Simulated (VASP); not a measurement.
## Co: single point with PBEsol

Co, a slab with vacuum:

```
CELL_PARAMETERS angstrom
2.45869 0.00000 0.00000
-1.22934 2.12929 0.00000
0.00000 0.00000 21.16457
ATOMIC_POSITIONS crystal
Co 0.33333 0.66667 0.33074
Co 0.66667 0.33333 0.42314
Co 0.33333 0.66667 0.51543
```

```yaml
Program: VASP 6.6.1
Task: single point
Functional: PBEsol
Potentials_or_basis: VASP PAW PBE potentials, release 64 (Co)
Cutoff: 520 eV
k_mesh: 15 × 15 × 1
Occupations: methfessel-paxton, width 0.1 eV
Spin: collinear spin, ferromagnetic start
Starting_moments: "[1.943, 1.889, 1.934] μB"
Dipole_correction: yes
Further_INCAR_settings: ALGO = Normal; EDIFF = 1e-06; NBANDS = 24; NELMDL = -8
```

* Largest force: 0.038 eV/Å
* Net moment: 5.07 μB per cell
* Site moments: Co +1.72, +1.66 (each value once) μB
* Valence electrons inside the program's atomic spheres: Co 8.19, 8.38 (each value once)

Forces in eV/Å, atoms in the order of the input:
```
Co   0.000  0.000  0.038
Co   0.000  0.000 -0.010
Co   0.000  0.000 -0.028
```

Levels at points of the mesh, in eV from the Fermi level:
Spin up:
| k point | band 13 | band 14 | band 15 | band 16 | band 17 | band 18 | band 19 | band 20 |
| --- | --- | --- | --- | --- | --- | --- | --- | --- |
| (0.00, 0.00, 0.00) | -1.69 | -1.18 | -1.08 | -1.08 | -0.83 | -0.83 | 0.27 | 4.82 |
Spin down:
```
           k point  band 7  band 8  band 9  band 10  band 11  band 12  band 13  band 14  band 15  band 16
(0.00, 0.00, 0.00)   -1.07   -0.91   -0.91    -0.64    -0.64    -0.54     0.21     0.21     0.34     0.81
```

Run time: 4 min on 1 thread of AMD EPYC 7R43 64-Core Processor (Zen 3), with other jobs on the host, peak memory 0.27 GiB.

Caveat: the PAW data sets were made with another functional, which shifts forces and pressure a little.
